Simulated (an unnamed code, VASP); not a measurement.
## ScSb3S in VASP and in the unnamed code

```
CELL_PARAMETERS angstrom
4.55394 0.00000 0.00000
0.00000 4.55394 0.00000
0.00000 0.00000 7.74842
ATOMIC_POSITIONS crystal
Sc 0.00000 0.00000 0.18291
Sb 0.50000 0.50000 0.10160
Sb 0.00000 0.50000 0.42828
Sb 0.50000 0.00000 0.42828
S 0.50000 0.50000 0.62683
```

Change from the starting cell: species swapped into the NdBPt3 type (P4mm, No. 99).

Alike in both runs: task single point; functional PBE; k mesh 4 × 4 × 2; occupations gaussian, width 0.1 eV; collinear spin.

|  | VASP | unnamed code |
| --- | --- | --- |
| version | VASP 6.6.1 | unnamed code |
| potentials or method | VASP PAW PBE potentials, release 64 (Sc_sv, Sb, S) | scalar-relativistic, plane waves, PAW |
| plane-wave cutoff (eV) | 520 | 420 |
| valence electrons in the cell | 32 | 62 |

```tsv
	VASP	unnamed code	unnamed code less VASP
gap on the k mesh at the Fermi level (eV)	none	none	-
pressure (GPa)	0.0	0.1	+0.04
traceless stress, the component that is largest in VASP (GPa)	0.09	0.10	+0.004
rms of the force components (eV/Å)	0.053	0.044	-0.0086
net moment per atom (μB)	0.00	0.00	0.000
```

Atom by atom the forces differ by 0.011 eV/Å (rms over components). A gap of «none» marks a metal or a gap that the smearing closes. The functional is the same, so the differences come from potentials, cutoffs and numerics. VASP's potentials hold 32 valence electrons a cell and the unnamed code's 62, so a difference there can come from the potentials and not from the codes. The unnamed code's warnings: seeded moment not kept.

The k mesh is coarse, so the values compare programs but aren't converged. Neither program's run includes spin-orbit coupling.

How long it took:

- unnamed code: 18 s of wall time on 1 thread of an Intel Xeon Platinum 8375C (Ice Lake), started by `dft run input.yaml --threads 1 --pin off --max-ram 2560MiB --backend cpu --events-out ev --progress --plain --runs-dir out`.

Each time is that of a single run on a shared host, so it is rough. A time includes anything else that the run computed. The unnamed code was a development build. These times show the scale of the cost.
